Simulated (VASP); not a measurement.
# TiAl3: single point with LDA

TiAl3:

```
Ti Al
1.0
    -1.88839    1.88839    4.47247
     1.88839   -1.88839    4.47247
     1.88839    1.88839   -4.47247
Ti Al
1 3
Direct
  0.00000 0.00000 0.00000
  0.50000 0.50000 0.00000
  0.75000 0.25000 0.50000
  0.25000 0.75000 0.50000
```

```json
{
  "Program": "VASP 6.6.1",
  "Task": "single point",
  "Functional": "LDA",
  "Potentials or basis": "VASP PAW LDA potentials, release 64 (Ti_sv, Al)",
  "Cutoff": "520 eV",
  "k mesh": "16 × 16 × 16",
  "Occupations": "gaussian, width 0.15 eV",
  "Spin": "no spin polarisation"
}
```

```
Pressure               : -4.8 GPa
Band gap on the k mesh : zero (an odd number of electrons rules out a gap without spin polarisation)
```

Stress tensor (GPa, compression positive):
```
 -1.70   0.00   0.00
  0.00  -1.70   0.00
  0.00   0.00 -11.06
```

Levels at points of the mesh, in eV from the Fermi level:
| k point | band 9 | band 10 | band 11 | band 12 | band 13 | band 14 |
| --- | --- | --- | --- | --- | --- | --- |
| (0.00, 0.00, 0.00) | -1.02 | -1.02 | 0.89 | 2.03 | 2.03 | 2.35 |
| (0.50, 0.00, 0.00) | -0.89 | -0.42 | 0.59 | 1.85 | 2.34 | 2.61 |
| (0.50, 0.50, 0.00) | -2.50 | -2.31 | -1.07 | 1.82 | 1.98 | 2.40 |
| (0.50, 0.50, 0.50) | -0.60 | -0.28 | 0.73 | 0.73 | 0.96 | 3.00 |

Wall time 20 min on 1 thread of AMD EPYC 7R13 Processor (Zen 3), on a shared host, peak memory 0.46 GiB.

Caveat: the stress differs along the axes, from -11 to -2 GPa.
